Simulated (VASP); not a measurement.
# SnTeSe in VASP: further runs

SnTeSe is run at these levels: LDA, PBEsol; tasks: single point, relaxation of cell and atoms.

Everything below comes from runs of VASP 6.6.1. Logs are shortened: lines on timing, memory, paths and dates and some standing lists are left out, and cuts for length are marked.

### Step 1. The cell of the first run

The cell holds a slab with vacuum, 3 atoms: a = 3.992 Å, b = 3.992 Å, c = 30.337 Å, α = 90.00°, β = 90.00°, γ = 120.00°.

### Step 2. Single point, LDA

Contents of INCAR:

```
ALGO = Normal
DIPOL = 0.5 0.5 0.297
EDIFF = 1E-6
ENCUT = 520
IDIPOL = 3
ISIF = 2
ISMEAR = -1
LASPH = True
LCHARG = False
LDIPOL = True
LREAL = False
LWAVE = False
NBANDS = 20
NELM = 60
PREC = Accurate
SIGMA = 0.02
```

Contents of KPOINTS:

```
k-points
0
Gamma
  12 12 1
```

Contents of POSCAR:

```
SnTeSe
1.0
    3.9915431351      0.0000000000      0.0000000000
   -1.9957715675      3.4567777553      0.0000000000
    0.0000000000      0.0000000000     30.3372957568
Sn Se Te
1 1 1
Direct
    0.0000000000      0.0000000000      0.2992540689
    0.3333333333      0.6666666667      0.3499058167
    0.6666666667      0.3333333333      0.2408337453
```

Potentials or basis: VASP PAW LDA potentials, release 64 (Sn_d, Se, Te).

On the command line:

```console
$ cat potpaw_LDA.64/Sn_d/POTCAR potpaw_LDA.64/Se/POTCAR potpaw_LDA.64/Te/POTCAR > POTCAR
$ mpirun -np 1 vasp_std > vasp.out
```

OUTCAR:

```text
EDIFF = 1E-6
   ENCUT = 520
   ISIF = 2
   ISMEAR = -1
   LASPH = True
   LREAL = False
   NELM = 60
   PREC = Accurate

 ion  position               nearest neighbor table
   1  0.000  0.000  0.299-   2 2.77   2 2.77   2 2.77   3 2.91   3 2.91   3 2.91
   2  0.333  0.667  0.350-   1 2.77   1 2.77   1 2.77
   3  0.667  0.333  0.241-   1 2.91   1 2.91   1 2.91

  LATTYP: Found a hexagonal cell.
 ALAT       =     3.9915431351
 C/A-ratio  =     7.6003928130

  Lattice vectors:

 A1 = (   3.9915431351,   0.0000000000,   0.0000000000)
 A2 = (  -1.9957715675,   3.4567777553,   0.0000000000)
 A3 = (   0.0000000000,   0.0000000000,  30.3372957568)

Analysis of symmetry for initial positions (statically):
=====================================================================
 Subroutine PRICEL returns:
 Original cell was already a primitive cell.

 Routine SETGRP: Setting up the symmetry group for a
 hexagonal supercell.

 Subroutine GETGRP returns: Found  6 space group operations
 (whereof  6 operations were pure point group operations)
 out of a pool of 24 trial point group operations.

The static configuration has the point symmetry C_3v.

Analysis of symmetry for dynamics (positions and initial velocities):
=====================================================================
 Subroutine PRICEL returns:
 Original cell was already a primitive cell.

 Routine SETGRP: Setting up the symmetry group for a
 hexagonal supercell.

 Subroutine GETGRP returns: Found  6 space group operations
 (whereof  6 operations were pure point group operations)
 out of a pool of 24 trial point group operations.

The dynamic configuration has the point symmetry C_3v.

 Subroutine INISYM returns: Found  6 space group operations
 (whereof  6 operations are pure point group operations),
 and found     1 'primitive' translations

----------------------------------------------------------------------------------------

                                     Primitive cell

  volume of cell :     418.5903

  direct lattice vectors                    reciprocal lattice vectors
     3.991543135  0.000000000  0.000000000     0.250529674  0.144643375  0.000000000
    -1.995771568  3.456777755  0.000000000     0.000000000  0.289286749  0.000000000
     0.000000000  0.000000000 30.337295757     0.000000000  0.000000000  0.032962727
[... 80 lines left out ...]
   EDIFF  = 0.1E-05   stopping-criterion for ELM
   LREAL  =      F    real-space projection
   EDIFFG = 0.1E-04   stopping-criterion for IOM
   NSW    =      0    number of steps for IOM
   IBRION =     -1    ionic relax: 0-MD 1-quasi-New 2-CG
   NFREE  =      0    steps in history (QN), initial steepest desc. (CG)
   ISIF   =      2    stress and relaxation
   ISYM   =      2    0-nonsym 1-usesym 2-fastsym
   POTIM  = 0.5000    time-step for ionic-motion
   TEBEG  =    0.0;   TEEND  =   0.0 temperature during run
   PSTRESS=    0.0 pullay stress
   NELECT =      26.0000    total number of electrons
   NUPDOWN=      -1.0000    fix difference up-down
   EMIN   =  10.00;   EMAX   =-10.00  energy-range for DOS
   EFERMI =   0.00;   METHOD = LEGACY
   ISMEAR =    -1;   SIGMA  =   0.02  broadening in eV -4-tet -1-fermi 0-gaus
   EFERMI_NEDOS =   21; number of points for ismear=-14 and -15
   IALGO  =     38    algorithm
   IMIX   =      4    mixing-type and parameters
     AMIX     =   0.40;   BMIX     =  1.00
     AMIX_MAG =   1.60;   BMIX_MAG =  1.00
  volume/ion in A,a.u.               =     139.53       941.60
  Fermi-wavevector in a.u.,A,eV,Ry     =   0.648340  1.225185  5.719140  0.420345
  Thomas-Fermi vector in A             =   1.716941
   LORBIT       =      0    0 simple, 1 ext, 2 COOP (PROOUT), +10 PAW based schemes
   GGA     = CA    functional components
   LHFCALC =     F    Hartree Fock is set to
   AEXX    =    0.0000 exact exchange contribution
   IVDW    =     0    specifies the selected vdW correction
   LEPSILON=     F    determine dielectric tensor
   LRPA    =     F    only Hartree local field effects (RPA)
 non-spin polarized calculation
  energy-cutoff  :      520.00
  volume of cell :      418.59
 maximum number of plane-waves:     11375
 NGX is ok and might be reduce to    30
   NGX = 15   NGY = 15   NGZ =113

 number of electron      25.9999996 magnetization

 dipolmoment           0.000000      0.000000      0.029961 electrons x Angstroem

 Free energy of the ion-electron system (eV)
  ---------------------------------------------------
  ext. energy  EPLUGINS =         0.00000000
  ---------------------------------------------------
  free energy    TOTEN  =       -12.71508320 eV

  energy without entropy =      -12.71288949  energy(sigma->0) =      -12.71398634

 E-fermi :  -3.3559     XC(G=0):  -2.3929

 val. band max:       -3.3654003815   @ k =   0.0833  -0.0000   0.0000
 cond. band min:      -3.3416108888   @ k =   0.0000   0.0000   0.0000
 fundamental gap:      0.0237894927
 Fermi energy:        -3.3559278456

 k-point     1 :       0.0000    0.0000    0.0000
  band No.  band energies     occupation
      1     -24.8446      2.00000
      2     -24.8446      2.00000
      3     -24.8119      2.00000
      4     -24.8065      2.00000
      5     -24.8065      2.00000
      6     -16.7596      2.00000
[... 426 lines left out ...]
     19       4.1328      0.00000
     20       4.4123      0.00000

------------------------ aborting loop because EDIFF is reached ----------------------------------------

 vacuum level on the upper side and lower side of the slab       (xc-potential included)         0.187        -0.200

  FORCE on cell =-STRESS in cart. coord.  units (eV):
  Direction    XX          YY          ZZ          XY          YZ          ZX
  --------------------------------------------------------------------------------------
  -------------------------------------------------------------------------------------
  Total       -1.5583880     -1.5583880     -0.2761368     -0.0000000      0.0000000      0.0000000
  in kB       -5.9648155     -5.9648155     -1.0569287     -0.0000000      0.0000000      0.0000000
  external PRESSURE =      -4.3288533 kB  Pullay stress =       0.0000000 kB

 VOLUME and BASIS-vectors are now :
 -----------------------------------------------------------------------------
  energy-cutoff  :      520.00
  volume of cell :      418.59
      direct lattice vectors                 reciprocal lattice vectors
     3.991543135  0.000000000  0.000000000     0.250529674  0.144643375  0.000000000
    -1.995771568  3.456777755  0.000000000     0.000000000  0.289286749  0.000000000
     0.000000000  0.000000000 30.337295757     0.000000000  0.000000000  0.032962727

 POSITION                                       TOTAL-FORCE (eV/Angst)
 -----------------------------------------------------------------------------------
      0.00000      0.00000      9.07856         0.000000      0.000000      0.144224
     -0.00000      2.30452     10.61520        -0.000000      0.000000     -0.156861
      1.99577      1.15226      7.30624        -0.000000      0.000000      0.012636
 -----------------------------------------------------------------------------------
    total drift:                               -0.000000     -0.000000      0.000238

  FREE ENERGIE OF THE ION-ELECTRON SYSTEM (eV)
  ---------------------------------------------------
  free  energy   TOTEN  =       -12.7150832016 eV

  energy  without entropy=      -12.7128894859  energy(sigma->0) =      -12.71398634

 vacuum level on the upper side and lower side of the slab         2.410         2.017
```

OSZICAR:

```text
N       E                     dE             d eps       ncg     rms          rms(c)
DAV:   1     0.166096579236E+03    0.16610E+03   -0.99756E+03   904   0.940E+02
DAV:   2     0.580645421524E+01   -0.16029E+03   -0.15607E+03  1016   0.204E+02
DAV:   3    -0.123479148469E+02   -0.18154E+02   -0.18030E+02  1016   0.802E+01
DAV:   4    -0.129362775364E+02   -0.58836E+00   -0.58687E+00  1044   0.168E+01
[... 14 lines left out ...]
DAV:  19    -0.127150765204E+02   -0.70361E-05   -0.18590E-07   688   0.119E-03    0.892E-04
DAV:  20    -0.127150795357E+02   -0.30153E-05   -0.87817E-08   832   0.113E-03    0.492E-04
DAV:  21    -0.127150820251E+02   -0.24894E-05   -0.48855E-08   780   0.642E-04    0.567E-04
DAV:  22    -0.127150831028E+02   -0.10777E-05   -0.19096E-08   848   0.367E-04    0.113E-04
DAV:  23    -0.127150832016E+02   -0.98727E-07    0.20223E-10   684   0.156E-04
   1 F= -.12715083E+02 E0= -.12713986E+02  d E =-.219372E-02
```

Wall time 2.9 min (1 thread of Intel Xeon 6975P-C (Granite Rapids), shared host); peak memory 0.49 GiB.

What came out:

```
Free energy            : -12.7151 eV
Largest force          : 0.157 eV/Å
Band gap on the k mesh : zero (bands 13 and 14 overlap by 0.10 eV)
```

Forces in eV/Å, atoms in the order of the input:
```
Sn   0.000  0.000  0.144
Se   0.000  0.000 -0.157
Te   0.000  0.000  0.013
```

Caveat: spin-orbit coupling is left out, which moves the levels of the heavy elements.

### Step 3. Relaxation of cell and atoms, PBEsol

This run uses another cell than the first one.

Contents of INCAR:

```
SYSTEM = SnTeSe
PREC = Accurate
ENCUT = 600
EDIFF = 1E-6
ISMEAR = -1
SIGMA = 0.02
LREAL = .False.
LASPH = .True.
NELM = 60
ALGO = Normal
ISIF = 3
LWAVE = .False.
LCHARG = .False.
LDIPOL = .True.
IDIPOL = 3
DIPOL = 0.5 0.5 0.297
GGA = PS
IBRION = 2
NSW = 80
EDIFFG = -0.005
```

Contents of KPOINTS:

```
regular mesh
0
Gamma
  6 6 1
  0 0 0
```

Contents of POSCAR:

```
SnTeSe
1.0
    3.9775654188      0.0000000000      0.0000000000
   -1.9887827094      3.4446726979      0.0000000000
    0.0000000000      0.0000000000     30.3372957568
Sn Se Te
1 1 1
Direct
    0.0000000000      0.0000000000      0.3001336843
    0.3333333333      0.6666666667      0.3514941050
    0.6666666667      0.3333333333      0.2383658416
```

Potentials or basis: VASP PAW PBE potentials, release 64 (Sn_d, Se, Te).

On the command line:

```console
$ cat potpaw_PBE.64/Sn_d/POTCAR potpaw_PBE.64/Se/POTCAR potpaw_PBE.64/Te/POTCAR > POTCAR
$ mpirun -np 1 vasp_std > vasp.out
```

Wall time 4.3 min (1 thread of Intel Xeon 6975P-C (Granite Rapids), shared host); peak memory 0.65 GiB.

The run converged. Its results:

```
Free energy                           : -12.0741 eV
Relaxed cell                          : a = 3.907 Å, b = 3.907 Å, c = 30.212 Å, α = 90.00°, β = 90.00°, γ = 120.00°
Space group after relaxing (to 0.1 Å) : P3m1 (No. 156)
Energy gained by relaxing             : 9.3 meV/atom
Ionic steps                           : 5
Band gap on the k mesh                : zero (bands 13 and 14 overlap by 0.37 eV)
```

Step by step:
| step | energy change (eV) | largest force (eV/Å) | pressure (GPa) | volume (Å³) |
| --- | --- | --- | --- | --- |
| 1 | 0.0000 | 0.2682 | -0.47 | 415.66 |
| 2 | -0.0172 | 0.2953 | 0.31 | 391.78 |
| 3 | -0.0263 | 0.0817 | 0.00 | 400.30 |
| 4 | -0.0276 | 0.0273 | 0.00 | 399.69 |
| 5 | -0.0278 | 0.0011 | 0.00 | 399.40 |

Final structure:
```yaml
crystal:
  lattice:
    - [3.90706, 0.00000, 0.00000]
    - [-1.95353, 3.38362, 0.00000]
    - [0.00000, 0.00000, 30.21159]
  atoms:
    - { symbol: Sn, position: [0.00000, 0.00000, 0.30010] }
    - { symbol: Se, position: [0.33333, 0.66667, 0.35141] }
    - { symbol: Te, position: [0.66667, 0.33333, 0.23849] }
```

Levels at points of the mesh, in eV from the Fermi level:
```tsv
k point	band 9	band 10	band 11	band 12	band 13	band 14	band 15	band 16	band 17
(0.00, 0.00, 0.00)	-1.90	-1.20	-1.20	0.18	0.18	0.75	2.81	3.64	3.64
(0.50, 0.00, 0.00)	-4.92	-2.94	-2.67	-1.39	-0.61	-0.19	3.21	3.98	4.39
```

Caveat: the PAW data sets were made with another functional, which shifts forces and pressure a little; spin-orbit coupling is left out, which moves the levels of the heavy elements.

### Step 4. Relaxation of cell and atoms, LDA

This run uses another cell than the first one.

Contents of INCAR:

```
SYSTEM = SnTeSe
ALGO = Normal ; DIPOL = 0.5 0.5 0.297
EDIFF = 1E-6 ; EDIFFG = -0.005
ENCUT = 600 ; IBRION = 2
IDIPOL = 3 ; ISIF = 3
ISMEAR = -1 ; LASPH = .TRUE.
LCHARG = .FALSE. ; LDIPOL = .TRUE.
LREAL = .FALSE. ; LWAVE = .FALSE.
NELM = 60 ; NSW = 80
PREC = Accurate ; SIGMA = 0.02
```

Contents of KPOINTS:

```
k-points
0
G
  6 6 1
  0 0 0
```

POSCAR is that of step 3.

Potentials or basis: VASP PAW LDA potentials, release 64 (Sn_d, Se, Te).

On the command line:

```console
$ cat potpaw_LDA.64/Sn_d/POTCAR potpaw_LDA.64/Se/POTCAR potpaw_LDA.64/Te/POTCAR > POTCAR
$ mpirun -np 1 vasp_std > vasp.out
```

Run time: 3.9 min. Hardware: 1 thread of Intel Xeon 6975P-C (Granite Rapids), shared host; peak memory 0.5 GiB.

Results (log left out):

| Property | Result |
| --- | --- |
| Free energy | -12.7589 eV |
| Relaxed cell | a = 3.876 Å, b = 3.876 Å, c = 30.097 Å, α = 90.00°, β = 90.00°, γ = 120.00° |
| Space group after relaxing (to 0.1 Å) | P3m1 (No. 156) |
| Energy gained by relaxing | 21.2 meV/atom |
| Ionic steps | 5 |
| Largest force after relaxing | 0.003 eV/Å |
| Band gap on the k mesh | zero (bands 13 and 14 overlap by 0.42 eV) |

Forces on the atoms (eV/Å):
```
Sn   0.000  0.000 -0.003
Se   0.000  0.000  0.000
Te   0.000  0.000  0.003
```

Step by step:
```tsv
step	energy change (eV)	largest force (eV/Å)	pressure (GPa)	volume (Å³)
1	0.0000	0.4266	-0.71	415.66
2	-0.0364	0.4820	0.54	379.56
3	-0.0609	0.1036	-0.01	392.83
4	-0.0633	0.0335	0.00	391.99
5	-0.0636	0.0031	0.00	391.59
```

Final structure:
```
CELL_PARAMETERS angstrom
3.87605 0.00000 0.00000
-1.93802 3.35675 0.00000
0.00000 0.00000 30.09724
ATOMIC_POSITIONS crystal
Sn 0.00000 0.00000 0.30011
Se 0.33333 0.66667 0.35130
Te 0.66667 0.33333 0.23858
```

Levels at points of the mesh, in eV from the Fermi level:
```tsv
k point	band 9	band 10	band 11	band 12	band 13	band 14	band 15	band 16	band 17
(0.00, 0.00, 0.00)	-1.98	-1.23	-1.23	0.19	0.19	0.73	2.82	3.63	3.63
(0.50, 0.00, 0.00)	-5.05	-3.01	-2.74	-1.44	-0.63	-0.23	3.17	3.92	4.36
```

Caveat: spin-orbit coupling is left out, which moves the levels of the heavy elements.

### Step 5. Overview

```tsv
task	level	potentials or basis	cell	k mesh	cutoff (eV)	gap on the mesh (eV)	relaxed volume (Å³/atom)
single point	LDA	VASP PAW LDA potentials, release 64 (Sn_d, Se, Te)	a = 3.992, b = 3.992, c = 30.337 Å, angles 90.0, 90.0, 120.0°, 3 atoms, atomic positions A	12 × 12 × 1	520	none	-
relaxation of cell and atoms	PBEsol	VASP PAW PBE potentials, release 64 (Sn_d, Se, Te)	relaxed from a = 3.978, b = 3.978, c = 30.337 Å, angles 90.0, 90.0, 120.0°, 3 atoms, atomic positions B	6 × 6 × 1	600	none	133.13
relaxation of cell and atoms	LDA	VASP PAW LDA potentials, release 64 (Sn_d, Se, Te)	relaxed from a = 3.978, b = 3.978, c = 30.337 Å, angles 90.0, 90.0, 120.0°, 3 atoms, atomic positions B	6 × 6 × 1	600	none	130.53
```

Alike in all rows: no spin polarisation; smearing fermi-dirac 0.02 eV.

Caveats: spin-orbit coupling is left out, which moves the levels of the heavy elements; the PAW data sets were made with another functional, which shifts forces and pressure a little (at least some runs).

Total energies depend on the potentials used, so only differences within one code and one set of settings carry meaning.
